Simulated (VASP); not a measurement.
# GaH3 (P6_3/mmc) in VASP: single point with PBE

Aim: the single point of GaH3 with PBE.

All numbers are computed with VASP 6.6.1; they aren't measurements. Logs are shortened: lines on timing, memory, paths and dates and some standing lists are left out, and cuts for length are marked.

## 1. The cell of the first run

The structure is hexagonal, space group P6_3/mmc (No. 194). The conventional cell has a = 7.340 Å, b = 7.340 Å, c = 2.507 Å, α = 90.00°, β = 90.00°, γ = 120.00°. Ga (site symmetry -6m2) has 6 H at 1.83 Å within 2.4 Å. H (site symmetry mm2) has 2 Ga at 1.83 Å and 2 H at 2.31 Å within 2.4 Å.

## 2. Single point, PBE

File INCAR:

```
ALGO = Normal ; EDIFF = 1E-6
ENCUT = 500 ; GGA = PE
GGA_COMPAT = F ; ISIF = 2
ISMEAR = -5 ; LASPH = T
LCHARG = F ; LREAL = F
LWAVE = F ; NBANDS = 26
NELM = 120 ; PREC = Accurate
SIGMA = 0.1
```

File KPOINTS:

```
k-points
0
Gamma
  6 6 16
```

File POSCAR:

```
GaH3
1.0
    7.3402061358      0.0000000000      0.0000000000
   -3.6701030679      6.3568049826      0.0000000000
    0.0000000000      0.0000000000      2.5068710791
Ga H
2 6
Direct
    0.6666666667      0.3333333333      0.2500000000
    0.3333333333      0.6666666667      0.7500000000
    0.2284332888      0.4568665776      0.2500000000
    0.2284332888      0.7715667112      0.2500000000
    0.5431334224      0.7715667112      0.2500000000
    0.4568665776      0.2284332888      0.7500000000
    0.7715667112      0.2284332888      0.7500000000
    0.7715667112      0.5431334224      0.7500000000
```

Potentials or basis: VASP PAW PBE potentials, release 64 (Ga_d, H).

The run is started by

```sh
$ cat potpaw_PBE.64/Ga_d/POTCAR potpaw_PBE.64/H/POTCAR > POTCAR
$ mpirun -np 1 vasp_std > vasp.out
```

OUTCAR:

```text
EDIFF = 1E-6
   ENCUT = 500
   GGA = PE
   ISIF = 2
   ISMEAR = -5
   LASPH = T
   LREAL = F
   NELM = 120
   PREC = Accurate

 ion  position               nearest neighbor table
   1  0.667  0.333  0.250-   7 1.83   7 1.83   8 1.83   8 1.83   6 1.83   6 1.83
   2  0.333  0.667  0.750-   4 1.83   4 1.83   3 1.83   3 1.83   5 1.83   5 1.83
   3  0.228  0.457  0.250-   2 1.83   2 1.83
   4  0.228  0.772  0.250-   2 1.83   2 1.83
   5  0.543  0.772  0.250-   2 1.83   2 1.83
   6  0.457  0.228  0.750-   1 1.83   1 1.83
   7  0.772  0.228  0.750-   1 1.83   1 1.83
   8  0.772  0.543  0.750-   1 1.83   1 1.83

  LATTYP: Found a hexagonal cell.
 ALAT       =     7.3402061358
 C/A-ratio  =     0.3415259780

  Lattice vectors:

 A1 = (   7.3402061358,   0.0000000000,   0.0000000000)
 A2 = (  -3.6701030679,   6.3568049826,   0.0000000000)
 A3 = (   0.0000000000,   0.0000000000,   2.5068710791)

Analysis of symmetry for initial positions (statically):
=====================================================================
 Subroutine PRICEL returns:
 Original cell was already a primitive cell.

 Routine SETGRP: Setting up the symmetry group for a
 hexagonal supercell.

 Subroutine GETGRP returns: Found 24 space group operations
 (whereof 12 operations were pure point group operations)
 out of a pool of 24 trial point group operations.

The static configuration has the point symmetry D_3d.
 The point group associated with its full space group is D_6h.

Analysis of symmetry for dynamics (positions and initial velocities):
=====================================================================
 Subroutine PRICEL returns:
 Original cell was already a primitive cell.

 Routine SETGRP: Setting up the symmetry group for a
 hexagonal supercell.

 Subroutine GETGRP returns: Found 24 space group operations
 (whereof 12 operations were pure point group operations)
 out of a pool of 24 trial point group operations.

The dynamic configuration has the point symmetry D_3d.
 The point group associated with its full space group is D_6h.

 Subroutine INISYM returns: Found 24 space group operations
 (whereof 12 operations are pure point group operations),
 and found     1 'primitive' translations

----------------------------------------------------------------------------------------

                                     Primitive cell

  volume of cell :     116.9713

  direct lattice vectors                    reciprocal lattice vectors
     7.340206136  0.000000000  0.000000000     0.136235956  0.078655866  0.000000000
    -3.670103068  6.356804983  0.000000000     0.000000000  0.157311732  0.000000000
     0.000000000  0.000000000  2.506871079     0.000000000  0.000000000  0.398903641

  length of vectors
     7.340206136  7.340206136  2.506871079     0.157311732  0.157311732  0.398903641

  position of ions in fractional coordinates (direct lattice)
     0.666666667  0.333333333  0.250000000
     0.333333333  0.666666667  0.750000000
     0.228433289  0.456866578  0.250000000
     0.228433289  0.771566711  0.250000000
     0.543133422  0.771566711  0.250000000
     0.456866578  0.228433289  0.750000000
     0.771566711  0.228433289  0.750000000
     0.771566711  0.543133422  0.750000000

  ion indices of the primitive-cell ions
   primitive index   ion index
                 1           1
                 2           2
                 3           3
                 4           4
                 5           5
                 6           6
                 7           7
                 8           8

----------------------------------------------------------------------------------------

 KPOINTS: k-points

Automatic generation of k-mesh.
 Grid dimensions read from file:
 generate k-points for:    6    6   16

 Generating k-lattice:

  Cartesian coordinates                     Fractional coordinates (reciprocal lattice)
     0.022705993  0.013109311  0.000000000     0.166666667 -0.000000000  0.000000000
     0.000000000  0.026218622  0.000000000     0.000000000  0.166666667  0.000000000
     0.000000000  0.000000000  0.024931478     0.000000000  0.000000000  0.062500000

  Length of vectors
     0.026218622  0.026218622  0.024931478

  Shift w.r.t. Gamma in fractional coordinates (k-lattice)
     0.000000000  0.000000000  0.000000000

 TETIRR: Found    568 inequivalent tetrahedra from     3456

 Subroutine IBZKPT returns following result:
 ===========================================

 Found     63 irreducible k-points:

 Following reciprocal coordinates:
            Coordinates               Weight
  0.000000  0.000000  0.000000      1.000000
  0.166667 -0.000000  0.000000      6.000000
  0.333333  0.000000  0.000000      6.000000
  0.500000  0.000000  0.000000      3.000000
  0.166667  0.166667  0.000000      6.000000
  0.333333  0.166667  0.000000     12.000000
[... 16 lines left out ...]
  0.166667 -0.000000  0.187500     12.000000
  0.333333  0.000000  0.187500     12.000000
 [... further k-points ...]
   k-points           NKPTS =     63   k-points in BZ     NKDIM =     63   number of bands    NBANDS=     26
   number of dos      NEDOS =    301   number of ions     NIONS =      8
   total plane-waves  NPLWV =  52488
   dimension x,y,z NGX =    54 NGY =   54 NGZ =   18
   dimension x,y,z NGXF=   108 NGYF=  108 NGZF=   36
   ions per type =               2   6
   NGX,Y,Z   is equivalent  to a cutoff of  12.23, 12.23, 11.94 a.u.
   NGXF,Y,Z  is equivalent  to a cutoff of  24.46, 24.46, 23.87 a.u.
 SYSTEM =  unknown system
   PREC   = accura    normal or accurate (medium, high low for compatibility)
   ISTART =      0    job   : 0-new  1-cont  2-samecut
   ICHARG =      2    charge: 1-file 2-atom 10-const
   ISPIN  =      1    spin polarized calculation?
   LNONCOLLINEAR =      F non collinear calculations
   LSORBIT =      F    spin-orbit coupling
   LASPH  =      T    aspherical Exc in radial PAW
   ENCUT  =  500.0 eV  36.75 Ry    6.06 a.u.  13.38 13.38  4.57*2*pi/ulx,y,z
   NELM   =    120;   NELMIN=  2; NELMDL= -5     # of ELM steps
   EDIFF  = 0.1E-05   stopping-criterion for ELM
   LREAL  =      F    real-space projection
   EDIFFG = 0.1E-04   stopping-criterion for IOM
   NSW    =      0    number of steps for IOM
   IBRION =     -1    ionic relax: 0-MD 1-quasi-New 2-CG
   NFREE  =      0    steps in history (QN), initial steepest desc. (CG)
   ISIF   =      2    stress and relaxation
   ISYM   =      2    0-nonsym 1-usesym 2-fastsym
   POTIM  = 0.5000    time-step for ionic-motion
   TEBEG  =    0.0;   TEEND  =   0.0 temperature during run
   PSTRESS=    0.0 pullay stress
   NELECT =      32.0000    total number of electrons
   NUPDOWN=      -1.0000    fix difference up-down
   EMIN   =  10.00;   EMAX   =-10.00  energy-range for DOS
   EFERMI =   0.00;   METHOD = LEGACY
   ISMEAR =    -5;   SIGMA  =   0.10  broadening in eV -4-tet -1-fermi 0-gaus
   EFERMI_NEDOS =   21; number of points for ismear=-14 and -15
   IALGO  =     38    algorithm
   IMIX   =      4    mixing-type and parameters
     AMIX     =   0.40;   BMIX     =  1.00
     AMIX_MAG =   1.60;   BMIX_MAG =  1.00
  volume/ion in A,a.u.               =      14.62        98.67
  Fermi-wavevector in a.u.,A,eV,Ry     =   1.062752  2.008309 15.366978  1.129441
  Thomas-Fermi vector in A             =   2.198213
   LORBIT       =      0    0 simple, 1 ext, 2 COOP (PROOUT), +10 PAW based schemes
   GGA     = PE    functional components
   LHFCALC =     F    Hartree Fock is set to
   AEXX    =    0.0000 exact exchange contribution
   IVDW    =     0    specifies the selected vdW correction
   LEPSILON=     F    determine dielectric tensor
   LRPA    =     F    only Hartree local field effects (RPA)
 non-spin polarized calculation
 Fermi weights with tetrahedron method with Bloechl corrections
  energy-cutoff  :      500.00
  volume of cell :      116.97
 maximum number of plane-waves:      3015
 NGX is ok and might be reduce to    54

 number of electron      31.9999978 magnetization

 Free energy of the ion-electron system (eV)
  ---------------------------------------------------
  ext. energy  EPLUGINS =         0.00000000
  ---------------------------------------------------
  free energy    TOTEN  =       -21.48650438 eV

  energy without entropy =      -21.48650438  energy(sigma->0) =      -21.48650438

 E-fermi :  -1.1995     XC(G=0):  -6.8682

 val. band max:       -1.1028207266   @ k =   0.3333   0.0000   0.5000
 cond. band min:      -1.2488584689   @ k =   0.1667   0.1667   0.4375
 fundamental gap:     -0.1460377423
 Fermi energy:        -1.1995230523

 k-point     1 :       0.0000    0.0000    0.0000
  band No.  band energies     occupation
      1     -16.1250      2.00000
      2     -16.1248      2.00000
      3     -15.5810      2.00000
      4     -15.5810      2.00000
      5     -15.5809      2.00000
      6     -15.5809      2.00000
[... 18 lines left out ...]
     25       9.3721      0.00000
     26       9.7247      0.00000

 k-point     2 :       0.1667   -0.0000    0.0000
  band No.  band energies     occupation
      1     -16.1250      2.00000
      2     -16.1248      2.00000
      3     -15.5824      2.00000
      4     -15.5824      2.00000
      5     -15.5794      2.00000
      6     -15.5794      2.00000
[... 18 lines left out ...]
     25       8.6352      0.00000
     26       9.6580      0.00000

 k-point     3 :       0.3333    0.0000    0.0000
  band No.  band energies     occupation
      1     -16.1249      2.00000
      2     -16.1248      2.00000
      3     -15.5836      2.00000
      4     -15.5835      2.00000
      5     -15.5783      2.00000
      6     -15.5782      2.00000
[... 572 lines left out ...]
 k-point    23 :       0.1667   -0.0000    0.1875
  band No.  band energies     occupation
      1     -15.8536      2.00000
      2     -15.8525      2.00000
      3     -15.5973      2.00000
      4     -15.5972      2.00000
      5     -15.5938      2.00000
      6     -15.5937      2.00000
[... 18 lines left out ...]
     25       8.5720      0.00000
     26       9.2590      0.00000

 k-point    24 :       0.3333    0.0000    0.1875
  band No.  band energies     occupation
      1     -15.8534      2.00000
      2     -15.8527      2.00000
      3     -15.5970      2.00000
      4     -15.5965      2.00000
      5     -15.5945      2.00000
      6     -15.5941      2.00000
[... 18 lines left out ...]
     25       8.2891      0.00000
     26       8.4278      0.00000

 [... further k-points ...]

------------------------ aborting loop because EDIFF is reached ----------------------------------------

  FORCE on cell =-STRESS in cart. coord.  units (eV):
  Direction    XX          YY          ZZ          XY          YZ          ZX
  --------------------------------------------------------------------------------------
  -------------------------------------------------------------------------------------
  Total       -0.0972538     -0.0972538     -0.2527834      0.0000000      0.0000000      0.0000000
  in kB       -1.3321032     -1.3321032     -3.4624221      0.0000000      0.0000000      0.0000000
  external PRESSURE =      -2.0422095 kB  Pullay stress =       0.0000000 kB

 VOLUME and BASIS-vectors are now :
 -----------------------------------------------------------------------------
  energy-cutoff  :      500.00
  volume of cell :      116.97
      direct lattice vectors                 reciprocal lattice vectors
     7.340206136  0.000000000  0.000000000     0.136235956  0.078655866  0.000000000
    -3.670103068  6.356804983  0.000000000     0.000000000  0.157311732  0.000000000
     0.000000000  0.000000000  2.506871079     0.000000000  0.000000000  0.398903641

 POSITION                                       TOTAL-FORCE (eV/Angst)
 -----------------------------------------------------------------------------------
      3.67010      2.11893      0.62672        -0.000000     -0.000000     -0.000000
     -0.00000      4.23787      1.88015         0.000000      0.000000     -0.000000
     -0.00000      2.90421      0.62672         0.000000     -0.020738     -0.000000
     -1.15498      4.90470      0.62672        -0.017959      0.010369      0.000000
      1.15498      4.90470      0.62672         0.017959      0.010369     -0.000000
      2.51512      1.45211      1.88015        -0.017959     -0.010369      0.000000
      4.82508      1.45211      1.88015         0.017959     -0.010369      0.000000
      3.67010      3.45259      1.88015        -0.000000      0.020738      0.000000
 -----------------------------------------------------------------------------------
    total drift:                               -0.000000     -0.000000      0.000000

  FREE ENERGIE OF THE ION-ELECTRON SYSTEM (eV)
  ---------------------------------------------------
  free  energy   TOTEN  =       -21.4865043782 eV

  energy  without entropy=      -21.4865043782  energy(sigma->0) =      -21.48650438
```

Run time: 2.1 min. Hardware: 1 thread of AMD EPYC 7R13 (Zen 3), shared host; peak memory 0.28 GiB.

Results:

* Free energy: -21.4865 eV
* Pressure: -0.2 GPa
* Largest force: 0.021 eV/Å
* Band gap on the k mesh: zero (bands 16 and 17 overlap by 0.32 eV)

Forces in eV/Å, atoms in the order of the input:
```
Ga   0.000  0.000  0.000
Ga   0.000  0.000  0.000
H    0.000 -0.021  0.000
H   -0.018  0.010  0.000
H    0.018  0.010  0.000
H   -0.018 -0.010  0.000
H    0.018 -0.010  0.000
H    0.000  0.021  0.000
```

Stress tensor (GPa, compression positive):
```
-0.13  0.00  0.00
 0.00 -0.13  0.00
 0.00  0.00 -0.35
```

Levels at points of the mesh, in eV from the Fermi level:
```csv
k point,band 12,band 13,band 14,band 15,band 16,band 17,band 18,band 19,band 20,band 21
"(0.00, 0.00, 0.00)",-9.19,-4.16,-4.16,-3.95,-3.95,2.91,5.16,5.16,5.96,5.96
"(0.50, 0.00, 0.00)",-9.40,-4.47,-4.40,-3.61,-3.55,4.03,4.16,4.17,4.92,7.12
"(0.00, 0.00, 0.50)",-5.45,-1.15,-1.15,0.11,0.11,0.11,0.11,4.61,4.61,4.61
"(0.50, 0.00, 0.50)",-5.45,-1.22,-1.22,0.09,0.09,0.14,0.14,4.71,4.71,4.73
```

Caveat: tetrahedron occupations give inexact forces and stress in metals.
